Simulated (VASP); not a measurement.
Set up this calculation in VASP 6.6.1, as the native input.

```
Task                   : single point
Functional             : PBE
Potentials or basis    : VASP PAW PBE potentials, release 64 (Ru_pv, S)
Cutoff                 : 400 eV
k mesh                 : 12 × 12 × 1
Occupations            : gaussian, width 0.1 eV
Spin                   : no spin polarisation
Dipole correction      : yes
Further INCAR settings : ALGO = Normal; EDIFF = 1e-06; NBANDS = 39; NELMDL = -8
```

The structure of Ru4S lies in POSCAR:

```
Ru4S
1.0
    2.7197977462      0.0000000000      0.0000000000
   -1.3598988731      2.3554139414      0.0000000000
    0.0000000000      0.0000000000     21.8663388879
Ru S
4 1
Direct
    0.6666666666      0.3333333333      0.1829295714
    0.3333333333      0.6666666667      0.2811778374
    0.6666666666      0.3333333333      0.3790816285
    0.3333333333      0.6666666667      0.4740774823
    0.5000000000      1.0000000000      0.5757278468
```

One way to write it, as run:

INCAR

```
PREC = Accurate
ENCUT = 400
EDIFF = 1E-6
ISMEAR = 0
SIGMA = 0.1
LREAL = F
LASPH = T
NELM = 120
ALGO = Normal
ISIF = 2
LWAVE = F
LCHARG = F
LDIPOL = T
IDIPOL = 3
DIPOL = 0.5 0.5 0.379
GGA = PE
NBANDS = 39
GGA_COMPAT = F
NELMDL = -8
```

KPOINTS

```
regular mesh
0
Gamma
  12 12 1
```

Potentials or basis: VASP PAW PBE potentials, release 64 (Ru_pv, S).

The run is started by

```bash
$ cat potpaw_PBE.64/Ru_pv/POTCAR potpaw_PBE.64/S/POTCAR > POTCAR
$ mpirun -np 1 vasp_std > vasp.out
```

Results of the run:

| Item | Value |
| --- | --- |
| Largest force | 0.745 eV/Å |
| Band gap on the k mesh | zero (bands 31 and 32 overlap by 2.09 eV) |

Run time: 5.2 min on 1 thread of Intel Xeon 8481C, with other jobs on the host, peak memory 0.28 GiB.
